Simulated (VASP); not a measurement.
# SrCl2 (Fm-3m) in VASP: notebook, part 2 of 2

VASP 6.6.1. Earlier steps stand in the parts before.

### Step 3. Single point, LDA

INCAR

```
SYSTEM = SrCl2
PREC     = Accurate       ! precision mode
ENCUT    = 520            ! plane-wave cutoff, eV
EDIFF    = 1E-7           ! SCF threshold, eV
ISMEAR   = 0              ! smearing method
SIGMA    = 0.01           ! smearing width, eV
LREAL    = .False.        ! projectors in reciprocal space
LASPH    = .True.         ! aspherical terms in the spheres
NELM     = 60             ! most SCF steps
ALGO     = Normal         ! electronic algorithm
ISIF     = 2              ! what is computed and relaxed
LWAVE    = .False.        ! write WAVECAR
LCHARG   = .False.        ! write CHGCAR
NBANDS   = 19             ! bands
```

KPOINTS

```
regular mesh
0
Gamma
  4 4 4
  0 0 0
```

POSCAR

```
SrCl2
1.0
    0.0000000000      3.4976509436      3.4976509436
    3.4976509436      0.0000000000      3.4976509436
    3.4976509436      3.4976509436      0.0000000000
Sr Cl
1 2
Direct
    0.0000000000      0.0000000000      0.0000000000
    0.2500000000      0.2500000000      0.2500000000
    0.7500000000      0.7500000000      0.7500000000
```

Potentials or basis: VASP PAW LDA potentials, release 64 (Sr_sv, Cl).

Started as:

```
> cat potpaw_LDA.64/Sr_sv/POTCAR potpaw_LDA.64/Cl/POTCAR > POTCAR
> mpirun -np 1 vasp_std > vasp.out
```

Wall time 19 s (1 thread of Intel Xeon Platinum 8375C at 2.90GHz (Ice Lake), shared host); peak memory 0.19 GiB.

It converged, with:

| Item | Value |
| --- | --- |
| Free energy | -14.0136 eV |
| Pressure | -3.0 GPa |
| Band gap on the k mesh | 4.86 eV (least direct gap 5.15 eV) |

Levels at points of the mesh, in eV from the valence-band top:
| k point | band 9 | band 10 | band 11 | band 12 | band 13 | band 14 | band 15 | band 16 |
| --- | --- | --- | --- | --- | --- | --- | --- | --- |
| (0.00, 0.00, 0.00) | -2.17 | -0.34 | -0.34 | -0.34 | 4.86 | 5.82 | 5.82 | 8.69 |
| (0.50, 0.00, 0.00) | -1.55 | -1.36 | -1.07 | -1.07 | 6.43 | 6.43 | 7.27 | 7.43 |
| (0.50, 0.50, 0.00) | -1.91 | -0.42 | -0.42 | 0.00 | 5.15 | 6.79 | 7.33 | 7.82 |

A k mesh can miss the band edges. A hybrid or GW would open this gap; LDA tends to underestimate it.

### Step 4. Single point, PBE

INCAR

```
PREC     = Accurate       # precision mode
ENCUT    = 520            # plane-wave cutoff, eV
EDIFF    = 1E-6           # SCF threshold, eV
ISMEAR   = 0              # smearing method
SIGMA    = 0.01           # smearing width, eV
LREAL    = False          # projectors in reciprocal space
LASPH    = True           # aspherical terms in the spheres
NELM     = 100            # most SCF steps
ALGO     = Normal         # electronic algorithm
ISIF     = 2              # what is computed and relaxed
LWAVE    = False          # write WAVECAR
LCHARG   = True           # write CHGCAR
GGA      = PE             # functional
LELF     = True           # ELF
LVHAR    = True         
NBANDS   = 19             # bands
```

KPOINTS

```
Automatic mesh
0
Gamma
  4 4 4
```

POSCAR is that of step 3.

Potentials or basis: VASP PAW PBE potentials, release 64 (Sr_sv, Cl).

Started as:

```
> cat potpaw_PBE.64/Sr_sv/POTCAR potpaw_PBE.64/Cl/POTCAR > POTCAR
> mpirun -np 1 vasp_std > vasp.out
```

Run time: 25 s. Hardware: 1 thread of Intel Xeon Platinum 8375C at 2.90GHz (Ice Lake), shared host; peak memory 0.23 GiB.

It converged, with:

* Free energy: -12.7864 eV
* Pressure: 0.8 GPa
* Band gap on the k mesh: 5.31 eV (least direct gap 5.51 eV)

Levels at points of the mesh, in eV from the valence-band top:
| k point | band 10 | band 11 | band 12 | band 13 | band 14 | band 15 |
| --- | --- | --- | --- | --- | --- | --- |
| (0.00, 0.00, 0.00) | -0.33 | -0.33 | -0.33 | 5.31 | 6.10 | 6.10 |
| (0.50, 0.00, 0.00) | -1.30 | -1.04 | -1.04 | 6.70 | 6.70 | 7.48 |
| (0.50, 0.50, 0.00) | -0.40 | -0.40 | 0.00 | 5.51 | 7.02 | 7.58 |

### Step 5. Single point, r2SCAN

POSCAR is that of step 4.

INCAR.step1

```
SYSTEM = SrCl2
PREC = Accurate
ENCUT = 520
ISMEAR = 0
SIGMA = 0.01
LREAL = .False.
LASPH = .True.
NELM = 100
NBANDS = 19
GGA = PE
ALGO = Normal
EDIFF = 1E-4
LWAVE = .True.
LCHARG = .False.
```

INCAR.step2

```
SYSTEM = SrCl2
PREC = Accurate
ENCUT = 520
EDIFF = 1E-7
ISMEAR = 0
SIGMA = 0.01
LREAL = .False.
LASPH = .True.
NELM = 100
ALGO = Normal
ISIF = 2
LWAVE = .False.
LCHARG = .True.
METAGGA = R2SCAN
LMIXTAU = .True.
LELF = .True.
LVHAR = .True.
NBANDS = 19
ISTART = 1
```

KPOINTS

```
Automatic mesh
0
Gamma
  4 4 4
  0 0 0
```

Potentials or basis: VASP PAW PBE potentials, release 64 (Sr_sv, Cl).

Started as:

```
> cat potpaw_PBE.64/Sr_sv/POTCAR potpaw_PBE.64/Cl/POTCAR > POTCAR
> cp INCAR.step1 INCAR
> mpirun -np 1 vasp_std > vasp.out
> cp INCAR.step2 INCAR
> mpirun -np 1 vasp_std > vasp.out
```

OUTCAR:

```text
SYSTEM = SrCl2
   PREC = Accurate
   ENCUT = 520
   EDIFF = 1E-7
   ISMEAR = 0
   LREAL = .False.
   LASPH = .True.
   NELM = 100
   ISIF = 2
   METAGGA = R2SCAN
   ISTART = 1

 ion  position               nearest neighbor table
   1  0.000  0.000  0.000-   3 3.03   3 3.03   3 3.03   2 3.03   3 3.03   2 3.03   2 3.03   2 3.03

   2  0.250  0.250  0.250-   1 3.03   1 3.03   1 3.03   1 3.03
   3  0.750  0.750  0.750-   1 3.03   1 3.03   1 3.03   1 3.03

  LATTYP: Found a face centered cubic cell.
[... 352 lines left out ...]

  FORCE on cell =-STRESS in cart. coord.  units (eV):
  Direction    XX          YY          ZZ          XY          YZ          ZX
  --------------------------------------------------------------------------------------
  -------------------------------------------------------------------------------------
  Total        0.0168628      0.0168628      0.0168628      0.0000000      0.0000000     -0.0000000
  in kB        0.3157041      0.3157041      0.3157041      0.0000000      0.0000000     -0.0000000
  external PRESSURE =       0.3157041 kB  Pullay stress =       0.0000000 kB

 VOLUME and BASIS-vectors are now :
 -----------------------------------------------------------------------------
  energy-cutoff  :      520.00
  volume of cell :       85.58
      direct lattice vectors                 reciprocal lattice vectors
     0.000000000  3.497650944  3.497650944    -0.142953087  0.142953087  0.142953087
     3.497650944  0.000000000  3.497650944     0.142953087 -0.142953087  0.142953087
     3.497650944  3.497650944  0.000000000     0.142953087  0.142953087 -0.142953087

 POSITION                                       TOTAL-FORCE (eV/Angst)
 -----------------------------------------------------------------------------------
      0.00000      0.00000      0.00000         0.000000     -0.000000      0.000000
      1.74883      1.74883      1.74883         0.000000     -0.000000     -0.000000
      5.24648      5.24648      5.24648        -0.000000      0.000000      0.000000
 -----------------------------------------------------------------------------------
    total drift:                               -0.000000     -0.000000      0.000000

  FREE ENERGIE OF THE ION-ELECTRON SYSTEM (eV)
  ---------------------------------------------------
  free  energy   TOTEN  =       -35.6969837233 eV

  energy  without entropy=      -35.6969837233  energy(sigma->0) =      -35.69698372
```

OUTCAR.step1:

```text
SYSTEM = SrCl2
   PREC = Accurate
   ENCUT = 520
   ISMEAR = 0
   LREAL = .False.
   LASPH = .True.
[... 383 lines left out ...]
      0.00000      0.00000      0.00000        -0.000000      0.000000     -0.000000
      1.74883      1.74883      1.74883         0.000000     -0.000000     -0.000000
      5.24648      5.24648      5.24648         0.000000     -0.000000      0.000000
 -----------------------------------------------------------------------------------
    total drift:                               -0.000000     -0.000000      0.000000

  FREE ENERGIE OF THE ION-ELECTRON SYSTEM (eV)
  ---------------------------------------------------
  free  energy   TOTEN  =       -12.7863936605 eV

  energy  without entropy=      -12.7863936605  energy(sigma->0) =      -12.78639366
```

Run time: 1.8 min. Hardware: 1 thread of Intel Xeon Platinum 8375C at 2.90GHz (Ice Lake), shared host; peak memory 0.25 GiB.

What came out:

```
Free energy            : -35.6970 eV
Pressure               : 0.0 GPa
Band gap on the k mesh : 5.94 eV (least direct gap 5.99 eV)
```

Caveat: the PAW data sets were made with another functional, which shifts forces and pressure a little.

### Step 6. The runs side by side

| level | potentials or basis | gap on the mesh (eV) | pressure (GPa) |
| --- | --- | --- | --- |
| PBE | VASP PAW PBE potentials, release 64 (Sr_sv, Cl) | 5.31 | 0.8 |
| LDA | VASP PAW LDA potentials, release 64 (Sr_sv, Cl) | 4.86 | -3.0 |
| r2SCAN | VASP PAW PBE potentials, release 64 (Sr_sv, Cl) | 5.94 | 0.0 |

Alike in all rows: task single point; no spin polarisation; cell as given; k mesh 4 × 4 × 4; cutoff (eV) 520; smearing gaussian 0.01 eV.

Caveats: the PAW data sets were made with another functional, which shifts forces and pressure a little (at least some runs).

Absolute energies hang on the potentials; compare differences alone.
